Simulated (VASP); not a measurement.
# YbH3 (Pm-3m) in VASP: notebook

Runs on YbH3. Level: PBE. Tasks: single point, relaxation of cell and atoms.

Program: VASP 6.6.1. These are calculated values, not measurements. Logs are shortened: lines on timing, memory, paths and dates and some standing lists are left out, and cuts for length are marked.

## (1) The cell of the first run

Symmetry: Pm-3m, No. 221, cubic system. The conventional cell has a = 4.182 Å, b = 4.182 Å, c = 4.182 Å, α = 90.00°, β = 90.00°, γ = 90.00°. Within 2.8 Å of Yb (site symmetry m-3m) lie 6 H at 2.09 Å. H (site symmetry 4/mmm) has 2 Yb at 2.09 Å within 2.8 Å.

## (2) Single point, PBE

INCAR

```
SYSTEM = YbH3
PREC = Accurate
ENCUT = 600
EDIFF = 1E-6
ISMEAR = 1
SIGMA = 0.05
LREAL = .FALSE.
LASPH = .TRUE.
NELM = 200
ALGO = Normal
ISIF = 2
LWAVE = .FALSE.
LCHARG = .FALSE.
GGA = PE
NBANDS = 22
GGA_COMPAT = .FALSE.
LMAXMIX = 6
```

KPOINTS

```
regular mesh
0
G
  5 5 5
  0 0 0
```

POSCAR

```
YbH3
1.0
    4.1821877865      0.0000000000      0.0000000000
    0.0000000000      4.1821877865      0.0000000000
    0.0000000000      0.0000000000      4.1821877865
Yb H
1 3
Direct
    0.0000000000      0.0000000000      0.0000000000
    0.5000000000      0.0000000000      0.0000000000
    0.0000000000      0.0000000000      0.5000000000
    0.0000000000      0.5000000000      0.0000000000
```

Potentials or basis: VASP PAW PBE potentials, release 64 (Yb, H).

On the command line:

```bash
cat potpaw_PBE.64/Yb/POTCAR potpaw_PBE.64/H/POTCAR > POTCAR
mpirun -np 1 vasp_std > vasp.out
```

OUTCAR:

```text
SYSTEM = YbH3
   PREC = Accurate
   ENCUT = 600
   EDIFF = 1E-6
   ISMEAR = 1
   LREAL = .FALSE.
   LASPH = .TRUE.
   NELM = 200
   ISIF = 2
   GGA = PE

 ion  position               nearest neighbor table
   1  0.000  0.000  0.000-   2 2.09   3 2.09   4 2.09   3 2.09   4 2.09   2 2.09
   2  0.500  0.000  0.000-   1 2.09   1 2.09
   3  0.000  0.000  0.500-   1 2.09   1 2.09
   4  0.000  0.500  0.000-   1 2.09   1 2.09

  LATTYP: Found a simple cubic cell.
 ALAT       =     4.1821877865

  Lattice vectors:

 A1 = (   4.1821877865,   0.0000000000,   0.0000000000)
 A2 = (   0.0000000000,   4.1821877865,   0.0000000000)
 A3 = (   0.0000000000,   0.0000000000,   4.1821877865)

Analysis of symmetry for initial positions (statically):
=====================================================================
 Subroutine PRICEL returns:
 Original cell was already a primitive cell.

 Routine SETGRP: Setting up the symmetry group for a
 simple cubic supercell.

 Subroutine GETGRP returns: Found 48 space group operations
 (whereof 48 operations were pure point group operations)
 out of a pool of 48 trial point group operations.

The static configuration has the point symmetry O_h .

Analysis of symmetry for dynamics (positions and initial velocities):
=====================================================================
 Subroutine PRICEL returns:
 Original cell was already a primitive cell.

 Routine SETGRP: Setting up the symmetry group for a
 simple cubic supercell.

 Subroutine GETGRP returns: Found 48 space group operations
 (whereof 48 operations were pure point group operations)
 out of a pool of 48 trial point group operations.

The dynamic configuration has the point symmetry O_h .

 Subroutine INISYM returns: Found 48 space group operations
 (whereof 48 operations are pure point group operations),
 and found     1 'primitive' translations

----------------------------------------------------------------------------------------

                                     Primitive cell

  volume of cell :      73.1494

  direct lattice vectors                    reciprocal lattice vectors
     4.182187787  0.000000000  0.000000000     0.239109301  0.000000000  0.000000000
     0.000000000  4.182187787  0.000000000     0.000000000  0.239109301  0.000000000
     0.000000000  0.000000000  4.182187787     0.000000000  0.000000000  0.239109301

  length of vectors
     4.182187787  4.182187787  4.182187787     0.239109301  0.239109301  0.239109301

  position of ions in fractional coordinates (direct lattice)
     0.000000000  0.000000000  0.000000000
     0.500000000  0.000000000  0.000000000
     0.000000000  0.000000000  0.500000000
     0.000000000  0.500000000  0.000000000

  ion indices of the primitive-cell ions
   primitive index   ion index
                 1           1
                 2           2
                 3           3
                 4           4

----------------------------------------------------------------------------------------

 KPOINTS: regular mesh

Automatic generation of k-mesh.
 Grid dimensions read from file:
 generate k-points for:    5    5    5

 Generating k-lattice:

  Cartesian coordinates                     Fractional coordinates (reciprocal lattice)
     0.047821860  0.000000000  0.000000000     0.200000000  0.000000000  0.000000000
     0.000000000  0.047821860  0.000000000     0.000000000  0.200000000  0.000000000
     0.000000000  0.000000000  0.047821860     0.000000000  0.000000000  0.200000000

  Length of vectors
     0.047821860  0.047821860  0.047821860

  Shift w.r.t. Gamma in fractional coordinates (k-lattice)
     0.000000000  0.000000000  0.000000000

 Subroutine IBZKPT returns following result:
 ===========================================

 Found     10 irreducible k-points:

 Following reciprocal coordinates:
            Coordinates               Weight
  0.000000  0.000000  0.000000      1.000000
  0.200000  0.000000  0.000000      6.000000
  0.400000  0.000000  0.000000      6.000000
  0.200000  0.200000  0.000000     12.000000
  0.400000  0.200000  0.000000     24.000000
  0.400000  0.400000  0.000000     12.000000
  0.200000  0.200000  0.200000      8.000000
  0.400000  0.200000  0.200000     24.000000
  0.400000  0.400000  0.200000     24.000000
  0.400000  0.400000  0.400000      8.000000
   k-points           NKPTS =     10   k-points in BZ     NKDIM =     10   number of bands    NBANDS=     22
   number of dos      NEDOS =    301   number of ions     NIONS =      4
   total plane-waves  NPLWV =  46656
   dimension x,y,z NGX =    36 NGY =   36 NGZ =   36
   dimension x,y,z NGXF=    72 NGYF=   72 NGZF=   72
   ions per type =               1   3
   NGX,Y,Z   is equivalent  to a cutoff of  14.31, 14.31, 14.31 a.u.
   NGXF,Y,Z  is equivalent  to a cutoff of  28.62, 28.62, 28.62 a.u.
 SYSTEM =  YbH3
   PREC   = accura    normal or accurate (medium, high low for compatibility)
   ISTART =      0    job   : 0-new  1-cont  2-samecut
   ICHARG =      2    charge: 1-file 2-atom 10-const
   ISPIN  =      1    spin polarized calculation?
   LNONCOLLINEAR =      F non collinear calculations
   LSORBIT =      F    spin-orbit coupling
   LASPH  =      T    aspherical Exc in radial PAW
   ENCUT  =  600.0 eV  44.10 Ry    6.64 a.u.   8.35  8.35  8.35*2*pi/ulx,y,z
   NELM   =    200;   NELMIN=  2; NELMDL= -5     # of ELM steps
   EDIFF  = 0.1E-05   stopping-criterion for ELM
   LREAL  =      F    real-space projection
[... 7 lines left out ...]
   TEBEG  =    0.0;   TEEND  =   0.0 temperature during run
   PSTRESS=    0.0 pullay stress
   NELECT =      27.0000    total number of electrons
   NUPDOWN=      -1.0000    fix difference up-down
   EMIN   =  10.00;   EMAX   =-10.00  energy-range for DOS
   EFERMI =   0.00;   METHOD = LEGACY
   ISMEAR =     1;   SIGMA  =   0.05  broadening in eV -4-tet -1-fermi 0-gaus
   EFERMI_NEDOS =   21; number of points for ismear=-14 and -15
   IALGO  =     38    algorithm
   IMIX   =      4    mixing-type and parameters
     AMIX     =   0.40;   BMIX     =  1.00
     AMIX_MAG =   1.60;   BMIX_MAG =  1.00
  volume/ion in A,a.u.               =      18.29       123.41
  Fermi-wavevector in a.u.,A,eV,Ry     =   1.174336  2.219174 18.763335  1.379066
  Thomas-Fermi vector in A             =   2.310735
   LORBIT       =      0    0 simple, 1 ext, 2 COOP (PROOUT), +10 PAW based schemes
   GGA     = PE    functional components
   LHFCALC =     F    Hartree Fock is set to
   AEXX    =    0.0000 exact exchange contribution
   IVDW    =     0    specifies the selected vdW correction
   LEPSILON=     F    determine dielectric tensor
   LRPA    =     F    only Hartree local field effects (RPA)
 non-spin polarized calculation
 Methfessel and Paxton  Order N= 1 SIGMA  =   0.05
  energy-cutoff  :      600.00
  volume of cell :       73.15
 maximum number of plane-waves:      2469
 NGX is ok and might be reduce to    36

 number of electron      26.9999989 magnetization

 Free energy of the ion-electron system (eV)
  ---------------------------------------------------
  ext. energy  EPLUGINS =         0.00000000
  ---------------------------------------------------
  free energy    TOTEN  =       -13.29365683 eV

  energy without entropy =      -13.29261502  energy(sigma->0) =      -13.29330956

 E-fermi :  -2.6633     XC(G=0):  -7.0418

 val. band max:       -2.6657037534   @ k =   0.4000   0.4000   0.2000
 cond. band min:      -2.6398381310   @ k =   0.4000   0.4000   0.0000
 fundamental gap:      0.0258656224
 Fermi energy:        -2.6633083891

 k-point     1 :       0.0000    0.0000    0.0000
  band No.  band energies     occupation
      1     -53.4818      2.00000
      2     -25.5498      2.00000
      3     -25.5498      2.00000
      4     -25.5498      2.00000
      5      -6.6971      2.00000
      6      -4.3674      2.00000
[... 14 lines left out ...]
     21       5.9162      0.00000
     22      10.6380      0.00000

 k-point     2 :       0.2000    0.0000    0.0000
  band No.  band energies     occupation
      1     -53.4813      2.00000
      2     -25.5787      2.00000
      3     -25.5486      2.00000
      4     -25.5486      2.00000
      5      -6.4041      2.00000
      6      -4.3270      2.00000
[... 14 lines left out ...]
     21       6.7498      0.00000
     22       8.8992      0.00000

 k-point     3 :       0.4000    0.0000    0.0000
  band No.  band energies     occupation
      1     -53.4806      2.00000
      2     -25.6249      2.00000
      3     -25.5465      2.00000
      4     -25.5465      2.00000
      5      -5.9090      2.00000
      6      -4.2596      2.00000
[... 14 lines left out ...]
     21       7.3949      0.00000
     22       7.6841      0.00000

 k-point     4 :       0.2000    0.2000    0.0000
  band No.  band energies     occupation
      1     -53.4809      2.00000
      2     -25.5776      2.00000
      3     -25.5771      2.00000
      4     -25.5473      2.00000
      5      -6.0947      2.00000
      6      -4.2089      2.00000
[... 14 lines left out ...]
     21       7.2812      0.00000
     22       8.6480      0.00000

 k-point     5 :       0.4000    0.2000    0.0000
  band No.  band energies     occupation
      1     -53.4802      2.00000
      2     -25.6234      2.00000
      3     -25.5752      2.00000
      4     -25.5453      2.00000
      5      -5.5800      2.00000
      6      -4.0994      2.00000
[... 14 lines left out ...]
     21       8.1534      0.00000
     22       8.3921      0.00000

 k-point     6 :       0.4000    0.4000    0.0000
  band No.  band energies     occupation
      1     -53.4795      2.00000
      2     -25.6211      2.00000
      3     -25.6209      2.00000
      4     -25.5434      2.00000
      5      -5.0882      2.00000
      6      -3.7741      2.00000
[... 14 lines left out ...]
     21       6.3749      0.00000
     22       8.0242      0.00000

 k-point     7 :       0.2000    0.2000    0.2000
  band No.  band energies     occupation
      1     -53.4805      2.00000
      2     -25.5765      2.00000
      3     -25.5758      2.00000
      4     -25.5758      2.00000
      5      -5.7572      2.00000
      6      -4.0545      2.00000
[... 14 lines left out ...]
     21       7.7567      0.00000
     22       8.8055      0.00000

 k-point     8 :       0.4000    0.2000    0.2000
  band No.  band energies     occupation
      1     -53.4798      2.00000
      2     -25.6219      2.00000
      3     -25.5741      2.00000
      4     -25.5736      2.00000
      5      -5.1964      2.00000
      6      -3.9782      2.00000
[... 14 lines left out ...]
     21       6.7062      0.00000
     22       8.6214      0.00000

 k-point     9 :       0.4000    0.4000    0.2000
  band No.  band energies     occupation
      1     -53.4791      2.00000
      2     -25.6196      2.00000
      3     -25.6195      2.00000
      4     -25.5717      2.00000
      5      -4.6109      2.00000
      6      -3.7209      2.00000
[... 14 lines left out ...]
     21       7.2080      0.00000
     22       7.5851      0.00000

 k-point    10 :       0.4000    0.4000    0.4000
  band No.  band energies     occupation
      1     -53.4784      2.00000
      2     -25.6174      2.00000
      3     -25.6171      2.00000
      4     -25.6171      2.00000
      5      -3.8342      2.00000
      6      -3.6182      2.00000
[... 14 lines left out ...]
     21       6.1356      0.00000
     22       8.8958      0.00000

------------------------ aborting loop because EDIFF is reached ----------------------------------------

  FORCE on cell =-STRESS in cart. coord.  units (eV):
  Direction    XX          YY          ZZ          XY          YZ          ZX
  --------------------------------------------------------------------------------------
  -------------------------------------------------------------------------------------
  Total       -0.0160885     -0.0160885     -0.0160885      0.0000000      0.0000000     -0.0000000
  in kB       -0.3523843     -0.3523843     -0.3523843      0.0000000      0.0000000     -0.0000000
  external PRESSURE =      -0.3523843 kB  Pullay stress =       0.0000000 kB

 VOLUME and BASIS-vectors are now :
 -----------------------------------------------------------------------------
  energy-cutoff  :      600.00
  volume of cell :       73.15
      direct lattice vectors                 reciprocal lattice vectors
     4.182187787  0.000000000  0.000000000     0.239109301  0.000000000  0.000000000
     0.000000000  4.182187787  0.000000000     0.000000000  0.239109301  0.000000000
     0.000000000  0.000000000  4.182187787     0.000000000  0.000000000  0.239109301

 POSITION                                       TOTAL-FORCE (eV/Angst)
 -----------------------------------------------------------------------------------
      0.00000      0.00000      0.00000         0.000000      0.000000      0.000000
      2.09109      0.00000      0.00000         0.000000      0.000000      0.000000
      0.00000      0.00000      2.09109         0.000000      0.000000      0.000000
      0.00000      2.09109      0.00000         0.000000      0.000000      0.000000
 -----------------------------------------------------------------------------------
    total drift:                                0.000000     -0.000000     -0.000000

  FREE ENERGIE OF THE ION-ELECTRON SYSTEM (eV)
  ---------------------------------------------------
  free  energy   TOTEN  =       -13.2936568349 eV

  energy  without entropy=      -13.2926150199  energy(sigma->0) =      -13.29330956
```

Run time: 79 s. Hardware: 1 thread of Intel Xeon 8481C, shared host; peak memory 0.22 GiB.

What came out:

| Item | Value |
| --- | --- |
| Free energy | -13.2937 eV |
| Pressure | 0.0 GPa |
| Band gap on the k mesh | zero (an odd number of electrons rules out a gap without spin polarisation) |

Caveat: spin-orbit coupling is left out, which moves the levels of the heavy elements; an odd number of electrons without spin polarisation forces a metal; a magnetic or distorted state may lie lower. Spin polarisation is off, so any magnetic state and its effect on volume and gap are missing.

## (3) Single point, PBE

INCAR

```
SYSTEM = YbH3
ALGO = Normal
EDIFF = 1E-6
ENCUT = 600
GGA = PE
GGA_COMPAT = .FALSE.
ISIF = 2
ISMEAR = 1
LASPH = .TRUE.
LCHARG = .FALSE.
LMAXMIX = 6
LREAL = .FALSE.
LWAVE = .FALSE.
NBANDS = 22
NELM = 200
PREC = Accurate
SIGMA = 0.05
```

KPOINTS

```
k-points
0
G
  6 6 6
  0 0 0
```

POSCAR is that of step 2.

Potentials or basis: VASP PAW PBE potentials, release 64 (Yb, H).

On the command line:

```bash
cat potpaw_PBE.64/Yb/POTCAR potpaw_PBE.64/H/POTCAR > POTCAR
mpirun -np 1 vasp_std > vasp.out
```

It took 61 s on 1 thread of Intel Xeon 8481C, shared host; peak memory 0.23 GiB.

Results (log left out):

* Free energy: -13.3172 eV
* Pressure: 0.0 GPa
* Band gap on the k mesh: zero (an odd number of electrons rules out a gap without spin polarisation)

Levels at points of the mesh, in eV from the Fermi level:
| k point | band 12 | band 13 | band 14 | band 15 | band 16 | band 17 |
| --- | --- | --- | --- | --- | --- | --- |
| (0.00, 0.00, 0.00) | -0.26 | -0.26 | -0.14 | 6.67 | 6.67 | 6.67 |
| (0.50, 0.00, 0.00) | -0.25 | -0.15 | -0.10 | 5.31 | 5.31 | 6.21 |
| (0.50, 0.50, 0.00) | -0.15 | 0.14 | 0.14 | 2.89 | 5.54 | 5.54 |
| (0.50, 0.50, 0.50) | 0.36 | 0.36 | 0.36 | 3.46 | 3.46 | 3.46 |

Caveat: spin-orbit coupling is left out, which moves the levels of the heavy elements; an odd number of electrons without spin polarisation forces a metal; a magnetic or distorted state may lie lower.

## (4) Relaxation of cell and atoms, PBE

INCAR

```
SYSTEM = YbH3
PREC = Accurate
ENCUT = 600
EDIFF = 1E-7
ISMEAR = 1
SIGMA = 0.05
LREAL = .FALSE.
LASPH = .TRUE.
NELM = 200
ALGO = Normal
ISIF = 3
LWAVE = .FALSE.
LCHARG = .FALSE.
GGA = PE
IBRION = 2
NSW = 80
EDIFFG = -0.01
GGA_COMPAT = .FALSE.
NELMIN = 4
LMAXMIX = 6
```

KPOINTS

```
Automatic mesh
0
G
  5 5 5
  0 0 0
```

POSCAR is that of step 3.

On the command line:

```bash
cat potpaw_PBE.64/Yb/POTCAR potpaw_PBE.64/H/POTCAR > POTCAR
mpirun -np 1 vasp_std > vasp.out
```

It took 62 s on 1 thread of Intel Xeon 8481C, shared host; peak memory 0.22 GiB.

It converged, with:

| Item | Value |
| --- | --- |
| Free energy | -13.2937 eV |
| Relaxed volume | 18.34 Å³/atom |
| Relaxed cell | a = 4.186 Å, b = 4.186 Å, c = 4.186 Å, α = 90.00°, β = 90.00°, γ = 90.00° |
| Space group after relaxing (to 0.1 Å) | Pm-3m (No. 221) |
| Energy gained by relaxing | 0.0 meV/atom |
| Ionic steps | 2 |
| Pressure after relaxing | 0.0 GPa |
| Band gap on the k mesh | zero (an odd number of electrons rules out a gap without spin polarisation) |

Final structure:
```
Yb H
1.0
     4.18582    0.00000    0.00000
     0.00000    4.18582    0.00000
     0.00000    0.00000    4.18582
Yb H
1 3
Cartesian
  0.0000 0.0000 0.0000
  2.0929 0.0000 0.0000
  0.0000 0.0000 2.0929
  0.0000 2.0929 0.0000
```

Levels at points of the mesh, in eV from the Fermi level:
```
           k point  band 10  band 11  band 12  band 13  band 14  band 15  band 16  band 17
(0.00, 0.00, 0.00)    -0.38    -0.30    -0.30    -0.30    -0.19     6.65     6.65     6.65
```

Caveat: spin-orbit coupling is left out, which moves the levels of the heavy elements; an odd number of electrons without spin polarisation forces a metal; a magnetic or distorted state may lie lower. Spin polarisation is off, so any magnetic state and its effect on volume and gap are missing.

## (5) Overview

| task | cell | k mesh | gap on the mesh (eV) | pressure (GPa) |
| --- | --- | --- | --- | --- |
| single point | as given | 5 × 5 × 5 | none | 0.0 |
| single point | as given | 6 × 6 × 6 | none | 0.0 |
| relaxation of cell and atoms | relaxed | 5 × 5 × 5 | none | 0.0 |

Alike in all rows: level PBE; potentials or basis VASP PAW PBE potentials, release 64 (Yb, H); no spin polarisation; cutoff (eV) 600; smearing methfessel-paxton 0.05 eV.

Caveats: spin-orbit coupling is left out, which moves the levels of the heavy elements; an odd number of electrons without spin polarisation forces a metal; a magnetic or distorted state may lie lower.

Absolute energies hang on the potentials; compare differences alone.

The gap in the log of VASP goes by the Fermi energy; the results here count the filled bands.